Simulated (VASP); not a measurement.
# BAs in VASP: single point with PBE+D3(BJ)

Aim: the single point of BAs with PBE+D3(BJ).

Everything below comes from runs of VASP 6.6.1. Logs are shortened: lines on timing, memory, paths and dates and some standing lists are left out, and cuts for length are marked.

## (1) The cell of the first run

The cell holds a slab with vacuum, 2 atoms: a = 3.343 Å, b = 3.343 Å, c = 21.320 Å, α = 90.00°, β = 90.00°, γ = 120.00°.

## (2) Single point, PBE+D3(BJ)

Contents of INCAR:

```
SYSTEM = BAs
PREC = Accurate
ENCUT = 420
EDIFF = 1E-6
ISMEAR = 0
SIGMA = 0.04
LREAL = .FALSE.
LASPH = .TRUE.
NELM = 120
ALGO = Normal
ISIF = 2
LWAVE = .FALSE.
LCHARG = .FALSE.
LDIPOL = .TRUE.
IDIPOL = 3
DIPOL = 0.5 0.5 0.648
GGA = PE
IVDW = 12
NBANDS = 11
GGA_COMPAT = .FALSE.
NELMDL = -8
```

Contents of KPOINTS:

```
Automatic mesh
0
G
  12 12 1
  0 0 0
```

Contents of POSCAR:

```
BAs
1.0
    3.3434424891      0.0000000000      0.0000000000
   -1.6717212445      2.8955061317      0.0000000000
    0.0000000000      0.0000000000     21.3200000000
B As
1 1
Direct
    0.0000000000      0.0000000000      0.6484598217
    0.3333333333      0.6666666667      0.6466656952
```

Potentials or basis: VASP PAW PBE potentials, release 64 (B, As).

Started as:

```
cat potpaw_PBE.64/B/POTCAR potpaw_PBE.64/As/POTCAR > POTCAR
mpirun -np 1 vasp_std > vasp.out
```

OUTCAR:

```text
SYSTEM = BAs
   PREC = Accurate
   ENCUT = 420
   EDIFF = 1E-6
   ISMEAR = 0
   LREAL = .FALSE.
   LASPH = .TRUE.
   NELM = 120
   ISIF = 2
   GGA = PE
   IVDW = 12
   NELMDL = -8
 IVDW          = 12

 ion  position               nearest neighbor table
   1  0.000  0.000  0.648-   2 1.93   2 1.93   2 1.93
   2  0.333  0.667  0.647-   1 1.93   1 1.93   1 1.93

  LATTYP: Found a hexagonal cell.
 ALAT       =     3.3434424891
 C/A-ratio  =     6.3766612016

  Lattice vectors:

 A1 = (   3.3434424891,   0.0000000000,   0.0000000000)
 A2 = (  -1.6717212445,   2.8955061317,   0.0000000000)
 A3 = (   0.0000000000,   0.0000000000,  21.3200000000)

Analysis of symmetry for initial positions (statically):
=====================================================================
 Subroutine PRICEL returns:
 Original cell was already a primitive cell.

 Routine SETGRP: Setting up the symmetry group for a
 hexagonal supercell.

 Subroutine GETGRP returns: Found  6 space group operations
 (whereof  6 operations were pure point group operations)
 out of a pool of 24 trial point group operations.

The static configuration has the point symmetry C_3v.

Analysis of symmetry for dynamics (positions and initial velocities):
=====================================================================
 Subroutine PRICEL returns:
 Original cell was already a primitive cell.

 Routine SETGRP: Setting up the symmetry group for a
 hexagonal supercell.

 Subroutine GETGRP returns: Found  6 space group operations
 (whereof  6 operations were pure point group operations)
 out of a pool of 24 trial point group operations.

The dynamic configuration has the point symmetry C_3v.

 Subroutine INISYM returns: Found  6 space group operations
 (whereof  6 operations are pure point group operations),
 and found     1 'primitive' translations

----------------------------------------------------------------------------------------

                                     Primitive cell

  volume of cell :     206.3980

  direct lattice vectors                    reciprocal lattice vectors
     3.343442489  0.000000000  0.000000000     0.299092927  0.172681382  0.000000000
    -1.671721245  2.895506132  0.000000000     0.000000000  0.345362764  0.000000000
     0.000000000  0.000000000 21.320000000     0.000000000  0.000000000  0.046904315

  length of vectors
     3.343442489  3.343442489 21.320000000     0.345362764  0.345362764  0.046904315

  position of ions in fractional coordinates (direct lattice)
     0.000000000  0.000000000  0.648459822
[... 88 lines left out ...]
   EFERMI_NEDOS =   21; number of points for ismear=-14 and -15
   IALGO  =     38    algorithm
   IMIX   =      4    mixing-type and parameters
     AMIX     =   0.40;   BMIX     =  1.00
     AMIX_MAG =   1.60;   BMIX_MAG =  1.00
  volume/ion in A,a.u.               =     103.20       696.42
  Fermi-wavevector in a.u.,A,eV,Ry     =   0.554034  1.046972  4.176356  0.306954
  Thomas-Fermi vector in A             =   1.587165
   LORBIT       =      0    0 simple, 1 ext, 2 COOP (PROOUT), +10 PAW based schemes
   GGA     = PE    functional components
   LHFCALC =     F    Hartree Fock is set to
   AEXX    =    0.0000 exact exchange contribution
   IVDW    =    12    specifies the selected vdW correction
   LEPSILON=     F    determine dielectric tensor
   LRPA    =     F    only Hartree local field effects (RPA)
 non-spin polarized calculation
 Gauss-broadening in eV      SIGMA  =   0.04
  energy-cutoff  :      420.00
  volume of cell :      206.40
 maximum number of plane-waves:      4083
 NGX is ok and might be reduce to    24
   NGX = 11   NGY = 11   NGZ = 71

 dipolmoment           0.000000      0.000000     -0.000000 electrons x Angstroem

 number of electron       8.0000001 magnetization

 dipolmoment           0.000000      0.000000      0.001852 electrons x Angstroem

 Free energy of the ion-electron system (eV)
  ---------------------------------------------------
  ext. energy  EPLUGINS =         0.00000000
  ---------------------------------------------------
  free energy    TOTEN  =       -10.62205632 eV

  energy without entropy =      -10.62205632  energy(sigma->0) =      -10.62205632

 E-fermi :  -3.2148     XC(G=0):  -2.0518

 val. band max:       -3.4465862825   @ k =   0.3333   0.3333   0.0000
 cond. band min:      -2.7215611883   @ k =   0.3333   0.3333   0.0000
 fundamental gap:      0.7250250942
 Fermi energy:        -3.2147858631

 k-point     1 :       0.0000    0.0000    0.0000
  band No.  band energies     occupation
      1     -17.4514      2.00000
      2      -7.5225      2.00000
      3      -4.9386      2.00000
      4      -4.9386      2.00000
      5       0.1146      0.00000
      6       0.7725      0.00000
      7       1.1542      0.00000
      8       1.4721      0.00000
      9       1.4955      0.00000
     10       1.4955      0.00000
     11       2.3409      0.00000
[... 239 lines left out ...]
 k-point    19 :       0.3333    0.3333    0.0000
  band No.  band energies     occupation
      1     -14.4237      2.00000
      2     -11.4249      2.00000
      3      -9.5883      2.00000
      4      -3.4466      2.00000
      5      -2.7216      0.00000
      6       2.9352      0.00000
      7       3.3579      0.00000
      8       5.1211      0.00000
      9       5.8361      0.00000
     10       6.1951      0.00000
     11       6.7511      0.00000

------------------------ aborting loop because EDIFF is reached ----------------------------------------

 vacuum level on the upper side and lower side of the slab       (xc-potential included)        -0.122        -0.154

 Edisp (eV)   -0.26760

 E8    (eV) :    -0.1135

  FORCE on cell =-STRESS in cart. coord.  units (eV):
  Direction    XX          YY          ZZ          XY          YZ          ZX
  --------------------------------------------------------------------------------------
  -------------------------------------------------------------------------------------
  Total       1.18439     1.18439    -0.00814     0.00000     0.00000     0.00000
  in kB       9.19389     9.19389    -0.06318     0.00000     0.00000     0.00000
  external pressure =        6.11 kB  Pullay stress =        0.00 kB

 VOLUME and BASIS-vectors are now :
 -----------------------------------------------------------------------------
  energy-cutoff  :      420.00
  volume of cell :      206.40
      direct lattice vectors                 reciprocal lattice vectors
     3.343442489  0.000000000  0.000000000     0.299092927  0.172681382  0.000000000
    -1.671721245  2.895506132  0.000000000     0.000000000  0.345362764  0.000000000
     0.000000000  0.000000000 21.320000000     0.000000000  0.000000000  0.046904315

 POSITION                                       TOTAL-FORCE (eV/Angst)
 -----------------------------------------------------------------------------------
      0.00000      0.00000     13.82516         0.000000     -0.000000     -0.038823
     -0.00000      1.93034     13.78691        -0.000000      0.000000      0.038823
 -----------------------------------------------------------------------------------
    total drift:                                0.000000     -0.000000     -0.000049

  FREE ENERGIE OF THE ION-ELECTRON SYSTEM (eV)
  ---------------------------------------------------
  free  energy   TOTEN  =       -10.8896550992 eV

  energy  without entropy=      -10.8896550992  energy(sigma->0) =      -10.88965510

 vacuum level on the upper side and lower side of the slab         1.282         1.248
```

stdout:

```text
POSCAR found type information on POSCAR B As
 POSCAR found :  2 types and       2 ions
 scaLAPACK will be used
 LDA part: xc-table for (Slater+PW92), standard interpolation
 POSCAR, INCAR and KPOINTS ok, starting setup
 FFT: planning ... GRIDC
 FFT: planning ... GRID_SOFT
 FFT: planning ... GRID
 WAVECAR not read
 entering main loop
```

It took 87 s on 1 thread of AMD EPYC 7R13, shared host; peak memory 0.28 GiB.

What came out:

* Free energy: -10.8897 eV
* Largest force: 0.039 eV/Å
* Band gap on the k mesh: 0.72 eV
* Dispersion energy per atom: -0.134 eV

Forces in eV/Å, atoms in the order of the input:
```
B    0.000  0.000 -0.039
As   0.000  0.000  0.039
```

Levels at points of the mesh, in eV from the valence-band top:
| k point | band 2 | band 3 | band 4 | band 5 | band 6 | band 7 |
| --- | --- | --- | --- | --- | --- | --- |
| (0.00, 0.00, 0.00) | -4.08 | -1.49 | -1.49 | 3.56 | 4.22 | 4.60 |
| (0.50, 0.00, 0.00) | -8.34 | -3.63 | -1.09 | 1.43 | 2.64 | 7.51 |

Caveat: semilocal functionals underestimate gaps, and a narrow one can read as zero.
